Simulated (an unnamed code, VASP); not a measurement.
This is a calculation of Nb for VASP 6.6.1.

File INCAR:

```
PREC = Accurate
ENCUT = 500
EDIFF = 1E-7
ISMEAR = -1
SIGMA = 0.05
LREAL = F
LASPH = T
NELM = 120
ALGO = Normal
ISIF = 3
LWAVE = F
LCHARG = F
GGA = RP
IVDW = 12
IBRION = 2
NSW = 80
EDIFFG = -0.005
GGA_COMPAT = F
NELMIN = 4
```

File KPOINTS:

```
regular mesh
0
Gamma
  11 11 11
```

File POSCAR:

```
Nb
1.0
   -1.6639500000      1.6639500000      1.6639500000
    1.6639500000     -1.6639500000      1.6639500000
    1.6639500000      1.6639500000     -1.6639500000
Nb
1
Direct
    0.0000000000      0.0000000000      0.0000000000
```

Potentials or basis: VASP PAW PBE potentials, release 64 (Nb_sv).

Run with:

```sh
$ cat potpaw_PBE.64/Nb_sv/POTCAR > POTCAR
$ mpirun -np 1 vasp_std > vasp.out
```

Q: Translate it to the unnamed code. Potentials there: all-electron LAPW, scalar-relativistic.

A: As run (the cutoff follows the program's own potentials):

input.yaml

```yaml
crystal:
  lattice:
    - [-1.66395, 1.66395, 1.66395]
    - [1.66395, -1.66395, 1.66395]
    - [1.66395, 1.66395, -1.66395]
  atoms:
    - { symbol: Nb, position: [0.0, 0.0, 0.0] }
kpoints:
  mp_grid: { grid: [11, 11, 11] }
scf:
  occupations: { method: fermi_dirac, width: 0.05 }
hamiltonian:
  xc: rpbe
  dispersion: d3bj
  pseudopotentials: { kind: all_electron, lapw: { basis_error: 0.001 } }
output:
  forces: true
  stress: true
relax:
  f_tol: 0.005
  max_steps: 60
  cell: {}
```

Potentials or basis: all-electron LAPW, scalar-relativistic.

Launch:

```sh
$ dft run input.yaml --threads 1 --pin off --max-ram 3072MiB --backend cpu --events-out ev --progress --plain --runs-dir out
```

Both were run:

|  | VASP | unnamed code | unnamed code less VASP |
| --- | --- | --- | --- |
| relaxed volume (Å³/atom) | 14.20 | 14.21 | +0.016 |
| relaxed cell length with the largest relative difference (Å) | 2.642 | 2.643 | +0.0010 |

VASP's potentials were made for PBE, not for RPBE. The unnamed code ran all-electron here, and VASP with PAW potentials.

Noted on VASP's run: the volume moved by over 15 %. Noted on the unnamed code's run: the volume moved by over 15 %.

Run times:

|  | VASP | unnamed code |
| --- | --- | --- |
| wall time | not given | 41 s |
| run on | 1 core | 1 thread |
| processor | Intel Xeon 6975P-C (Granite Rapids) | Intel Xeon at 2.5 GHz (Skylake/Cascade Lake) |
| launch command | `mpirun -np 1 vasp_std > vasp.out` | `dft run input.yaml --threads 1 --pin off --max-ram 3072MiB --backend cpu --events-out ev --progress --plain --runs-dir out` |

Each time is that of a single run on a host shared with other jobs, which can slow it. The unnamed code's time covers its whole relaxation, of 6 steps. The unnamed code was a development build.
